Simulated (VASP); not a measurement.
# Tl2Zn in VASP: single point with PBE

Aim: the single point of Tl2Zn with PBE.

Everything below comes from runs of VASP 6.6.1. Logs are shortened: lines on timing, memory, paths and dates and some standing lists are left out, and cuts for length are marked.

**1. The cell of the first run**

The typed cell holds 6 atoms: a = 3.459 Å, b = 6.222 Å, c = 8.054 Å, α = 73.39°, β = 77.48°, γ = 90.35°.

**2. Single point, PBE**

Contents of INCAR:

```
SYSTEM = Tl2Zn
ALGO     = Fast           ! electronic algorithm
EDIFF    = 1E-6           ! SCF threshold, eV
ENCUT    = 520            ! plane-wave cutoff, eV
GGA      = PE             ! functional
ISIF     = 2              ! what is computed and relaxed
ISMEAR   = 0              ! smearing method
LASPH    = .True.         ! aspherical terms in the spheres
LCHARG   = .False.        ! write CHGCAR
LREAL    = .False.        ! projectors in reciprocal space
LWAVE    = .False.        ! write WAVECAR
NBANDS   = 47             ! bands
NELM     = 60             ! most SCF steps
PREC     = Accurate       ! precision mode
SIGMA    = 0.1            ! smearing width, eV
```

Contents of KPOINTS:

```
k-points
0
Gamma
  10 6 4
  0 0 0
```

Contents of POSCAR:

```
Tl2Zn
1.0
    3.4391607985     -0.2124168325      0.3083964273
    0.3587905026      6.2102167030     -0.1462613733
    1.2255853465      2.4146471649      7.5855316642
Zn Tl
2 4
Direct
    0.8162205834      0.1411774456      0.5298066569
    0.3504996010      0.4699318984      0.4701923856
    0.7268702066      0.6534942656      0.7155498202
    0.1407135309      0.1023202635      0.8716142065
    0.4397649766      0.9576158245      0.2844509895
    0.0259311015      0.5087936357      0.1283859410
```

Potentials or basis: VASP PAW PBE potentials, release 64 (Zn, Tl_d).

Launch:

```console
$ cat potpaw_PBE.64/Zn/POTCAR potpaw_PBE.64/Tl_d/POTCAR > POTCAR
$ mpirun -np 1 vasp_std > vasp.out
```

OUTCAR:

```text
SYSTEM = Tl2Zn
   EDIFF = 1E-6
   ENCUT = 520
   GGA = PE
   ISIF = 2
   ISMEAR = 0
   LASPH = .True.
   LREAL = .False.
   NELM = 60
   PREC = Accurate

 ion  position               nearest neighbor table
   1  0.816  0.141  0.530-   2 2.61   2 2.62   3 2.96   5 3.05   5 3.06   4 3.14   4 3.15   6 3.31

   2  0.350  0.470  0.470-   1 2.61   1 2.62   5 2.96   3 3.05   3 3.06   6 3.14   6 3.15   4 3.31

   3  0.727  0.653  0.716-   1 2.96   2 3.05   2 3.06   6 3.54   6 3.57   4 3.71   4 3.71   4 3.76
                             5 3.77   5 3.79   4 3.80
   4  0.141  0.102  0.872-   1 3.14   1 3.15   2 3.31   5 3.54   5 3.57   6 3.65   6 3.67   3 3.71
                             3 3.71   3 3.76   3 3.80
   5  0.440  0.958  0.284-   2 2.96   1 3.05   1 3.06   4 3.54   4 3.57   6 3.71   6 3.71   6 3.76
                             3 3.77   3 3.79   6 3.80
   6  0.026  0.509  0.128-   2 3.14   2 3.15   1 3.31   3 3.54   3 3.57   4 3.65   4 3.67   5 3.71
                             5 3.71   5 3.76   5 3.80

  LATTYP: Found a triclinic cell.
 ALAT       =    11.6763364092
 B/A-ratio  =     0.2962819621
 C/A-ratio  =     1.5874636038
 COS(alpha) =     0.0002421955
 COS(beta)  =     0.6379744206
 COS(gamma) =     0.7392840036

  Lattice vectors:

 A1 = (   9.0918970490,  -3.0518976624,  -6.6603423823)
 A2 = (   3.4391607985,  -0.2124168325,   0.3083964273)
 A3 = (   0.6291996029, -11.2519278653, -14.7164055278)

Analysis of symmetry for initial positions (statically):
=====================================================================
 Subroutine PRICEL returns:
 Original cell was already a primitive cell.

 Routine SETGRP: Setting up the symmetry group for a
 triclinic supercell.

 Subroutine GETGRP returns: Found  1 space group operations
 (whereof  1 operations were pure point group operations)
 out of a pool of  2 trial point group operations.

The static configuration has the point symmetry C_1 .

Analysis of symmetry for dynamics (positions and initial velocities):
=====================================================================
 Subroutine PRICEL returns:
 Original cell was already a primitive cell.

 Routine SETGRP: Setting up the symmetry group for a
 triclinic supercell.

 Subroutine GETGRP returns: Found  1 space group operations
 (whereof  1 operations were pure point group operations)
[... 111 lines left out ...]
   LREAL  =      F    real-space projection
   EDIFFG = 0.1E-04   stopping-criterion for IOM
   NSW    =      0    number of steps for IOM
   IBRION =     -1    ionic relax: 0-MD 1-quasi-New 2-CG
   NFREE  =      0    steps in history (QN), initial steepest desc. (CG)
   ISIF   =      2    stress and relaxation
   ISYM   =      2    0-nonsym 1-usesym 2-fastsym
   POTIM  = 0.5000    time-step for ionic-motion
   TEBEG  =    0.0;   TEEND  =   0.0 temperature during run
   PSTRESS=    0.0 pullay stress
   NELECT =      76.0000    total number of electrons
   NUPDOWN=      -1.0000    fix difference up-down
   EMIN   =  10.00;   EMAX   =-10.00  energy-range for DOS
   EFERMI =   0.00;   METHOD = LEGACY
   ISMEAR =     0;   SIGMA  =   0.10  broadening in eV -4-tet -1-fermi 0-gaus
   EFERMI_NEDOS =   21; number of points for ismear=-14 and -15
   IALGO  =     68    algorithm
   IMIX   =      4    mixing-type and parameters
     AMIX     =   0.40;   BMIX     =  1.00
     AMIX_MAG =   1.60;   BMIX_MAG =  1.00
  volume/ion in A,a.u.               =      26.96       181.94
  Fermi-wavevector in a.u.,A,eV,Ry     =   1.272684  2.405024 22.037683  1.619724
  Thomas-Fermi vector in A             =   2.405549
   LORBIT       =      0    0 simple, 1 ext, 2 COOP (PROOUT), +10 PAW based schemes
   GGA     = PE    functional components
   LHFCALC =     F    Hartree Fock is set to
   AEXX    =    0.0000 exact exchange contribution
   IVDW    =     0    specifies the selected vdW correction
   LEPSILON=     F    determine dielectric tensor
   LRPA    =     F    only Hartree local field effects (RPA)
 non-spin polarized calculation
 RMM-DIIS sequential band-by-band and
 Gauss-broadening in eV      SIGMA  =   0.10
  energy-cutoff  :      520.00
  volume of cell :      161.76
 maximum number of plane-waves:      4390
 NGX is ok and might be reduce to    28

 number of electron      75.9999991 magnetization

 Free energy of the ion-electron system (eV)
  ---------------------------------------------------
  ext. energy  EPLUGINS =         0.00000000
  ---------------------------------------------------
  free energy    TOTEN  =       -10.62246037 eV

  energy without entropy =      -10.61307970  energy(sigma->0) =      -10.61777003

 E-fermi :   4.8131     XC(G=0):  -9.9203

 val. band max:        4.8100440009   @ k =   0.4000   0.1667   0.5000
 cond. band min:       4.8212665000   @ k =   0.2000   0.3333   0.2500
 fundamental gap:      0.0112224991
 Fermi energy:         4.8131168968

 k-point     1 :       0.0000    0.0000    0.0000
  band No.  band energies     occupation
      1      -6.9063      2.00000
      2      -6.8252      2.00000
      3      -6.8026      2.00000
      4      -6.7313      2.00000
      5      -6.6953      2.00000
      6      -6.6738      2.00000
[... 1189 lines left out ...]
     46       9.5601      0.00000
     47       9.6137      0.00000

 [... further k-points ...]

------------------------ aborting loop because EDIFF is reached ----------------------------------------

  FORCE on cell =-STRESS in cart. coord.  units (eV):
  Direction    XX          YY          ZZ          XY          YZ          ZX
  --------------------------------------------------------------------------------------
  -------------------------------------------------------------------------------------
  Total        0.0283787      0.0405253      0.0272974      0.0017841     -0.0061003     -0.0011827
  in kB        0.2810778      0.4013841      0.2703685      0.0176703     -0.0604204     -0.0117139
  external PRESSURE =       0.3176101 kB  Pullay stress =       0.0000000 kB

 VOLUME and BASIS-vectors are now :
 -----------------------------------------------------------------------------
  energy-cutoff  :      520.00
  volume of cell :      161.76
      direct lattice vectors                 reciprocal lattice vectors
     3.439160799 -0.212416833  0.308396427     0.293399941 -0.017932965 -0.041695810
     0.358790503  6.210216703 -0.146261373     0.014564378  0.158936555 -0.052946268
     1.225585346  2.414647165  7.585531664    -0.011647606  0.003793635  0.132504205

 POSITION                                       TOTAL-FORCE (eV/Angst)
 -----------------------------------------------------------------------------------
      3.50709      1.98266      4.24994        -0.001746     -0.008095      0.002681
      1.95029      3.97928      3.60602         0.000219      0.007984     -0.002943
      3.61126      5.63174      5.55641         0.000221     -0.000860      0.004094
      1.58889      2.71018      6.64009        -0.000125      0.000469      0.003242
      2.20462      6.54044      2.15327         0.000650      0.000861     -0.003932
      0.42908      3.46422      0.90746         0.000781     -0.000359     -0.003142
 -----------------------------------------------------------------------------------
    total drift:                               -0.001730     -0.000183     -0.000149

  FREE ENERGIE OF THE ION-ELECTRON SYSTEM (eV)
  ---------------------------------------------------
  free  energy   TOTEN  =       -10.6224603679 eV

  energy  without entropy=      -10.6130796981  energy(sigma->0) =      -10.61777003
```

OSZICAR:

```text
N       E                     dE             d eps       ncg     rms          rms(c)
DAV:   1     0.592329866310E+03    0.59233E+03   -0.37483E+04 11656   0.178E+03
DAV:   2     0.316790960475E+02   -0.56065E+03   -0.53835E+03 11698   0.423E+02
DAV:   3    -0.996438072069E+01   -0.41643E+02   -0.40859E+02 12861   0.115E+02
DAV:   4    -0.108527795821E+02   -0.88840E+00   -0.88682E+00 12804   0.160E+01
DAV:   5    -0.108645394947E+02   -0.11760E-01   -0.11760E-01 13805   0.184E+00    0.471E+00
RMM:   6    -0.106465610784E+02    0.21798E+00   -0.10429E+00 12389   0.584E+00    0.344E+00
RMM:   7    -0.106267738025E+02    0.19787E-01   -0.90166E-02 12995   0.220E+00    0.191E+00
RMM:   8    -0.106229199930E+02    0.38538E-02   -0.24354E-02 12930   0.823E-01    0.316E-01
RMM:   9    -0.106224433374E+02    0.47666E-03   -0.35573E-03 12916   0.415E-01    0.866E-02
RMM:  10    -0.106224521261E+02   -0.87887E-05   -0.48740E-04 13459   0.142E-01    0.314E-02
RMM:  11    -0.106224660749E+02   -0.13949E-04   -0.12304E-04 12541   0.726E-02    0.212E-02
RMM:  12    -0.106224605369E+02    0.55381E-05   -0.80708E-05 12872   0.544E-02    0.683E-03
RMM:  13    -0.106224607502E+02   -0.21330E-06   -0.11989E-05 11282   0.199E-02    0.321E-03
RMM:  14    -0.106224603679E+02    0.38222E-06   -0.26143E-06  8622   0.817E-03
   1 F= -.10622460E+02 E0= -.10617770E+02  d E =-.938067E-02
```

stdout:

```text
POSCAR found type information on POSCAR ZnTl
 POSCAR found :  2 types and       6 ions
 scaLAPACK will be used
 LDA part: xc-table for (Slater+PW92), standard interpolation
 POSCAR, INCAR and KPOINTS ok, starting setup
 FFT: planning ... GRIDC
 FFT: planning ... GRID_SOFT
 FFT: planning ... GRID
 WAVECAR not read
 entering main loop
```

Wall time 26 min (1 thread of Intel Xeon 8259CL, shared host); peak memory 0.8 GiB.

What came out:

- Free energy: -10.6225 eV
- Pressure: 0.0 GPa
- Largest force: 0.009 eV/Å
- Band gap on the k mesh: zero (bands 38 and 39 overlap by 2.09 eV)

Forces in eV/Å, atoms in the order of the input:
```
Zn  -0.002 -0.008  0.003
Zn   0.000  0.008 -0.003
Tl   0.000 -0.001  0.004
Tl   0.000  0.000  0.003
Tl   0.001  0.001 -0.004
Tl   0.001  0.000 -0.003
```

Caveat: spin-orbit coupling is left out, which moves the levels of the heavy elements.
